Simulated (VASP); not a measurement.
Here is a VASP 6.6.1 calculation.

Contents of POSCAR:

```
CsI
1.0
    3.6077900426      3.6077900426      0.0000000000
   -3.6077900426      3.6077900426      0.0000000000
    0.0000000000      3.6077900426      3.6077900426
Cs I
1 1
Direct
    0.0000000000      0.0000000000      0.0000000000
    0.5000000000      0.5000000000      0.0000000000
```

The input INCAR.step1:

```
ALGO     = Normal         # electronic algorithm
EDIFF    = 1E-5           # SCF threshold, eV
ENCUT    = 550            # plane-wave cutoff, eV
GGA      = PE             # functional
GGA_COMPAT= F            
ISMEAR   = 0              # smearing method
LASPH    = T              # aspherical terms in the spheres
LCHARG   = F              # write CHGCAR
LREAL    = F              # projectors in reciprocal space
LWAVE    = T              # write WAVECAR
NBANDS   = 15             # bands
NELM     = 120            # most SCF steps
PREC     = Accurate       # precision mode
SIGMA    = 0.01           # smearing width, eV
```

INCAR.step2

```
ALGO     = Normal         # electronic algorithm
EDIFF    = 1E-6           # SCF threshold, eV
ENCUT    = 550            # plane-wave cutoff, eV
GGA_COMPAT= F            
ISIF     = 2              # what is computed and relaxed
ISMEAR   = 0              # smearing method
ISTART   = 1            
LASPH    = T              # aspherical terms in the spheres
LCHARG   = T              # write CHGCAR
LELF     = T              # ELF
LMIXTAU  = T            
LREAL    = F              # projectors in reciprocal space
LVHAR    = T            
LWAVE    = F              # write WAVECAR
METAGGA  = R2SCAN         # meta-GGA
NBANDS   = 15             # bands
NELM     = 120            # most SCF steps
PREC     = Accurate       # precision mode
SIGMA    = 0.01           # smearing width, eV
```

File KPOINTS:

```
k-points
0
Gamma
  6 6 6
```

Potentials or basis: VASP PAW PBE potentials, release 64 (Cs_sv, I).

The run is started by

```sh
$ cat potpaw_PBE.64/Cs_sv/POTCAR potpaw_PBE.64/I/POTCAR > POTCAR
$ cp INCAR.step1 INCAR
$ mpirun -np 1 vasp_std > vasp.out
$ cp INCAR.step2 INCAR
$ mpirun -np 1 vasp_std > vasp.out
```

(1) Predict the pressure.

(2) Predict the band gap on the k mesh.

## Answers

(1) 4.1 GPa.

(2) 4.44 eV (least direct gap 4.49 eV).

Caveat: the cell stands under pressure; the PAW data sets were made with another functional, which shifts forces and pressure a little; spin-orbit coupling is left out, which moves the levels of the heavy elements.

The r2SCAN single point behind this (2 atoms in its input) took 3.6 min of wall time on one MPI rank of Intel Xeon 8259CL. The host was shared, so the time is rough.
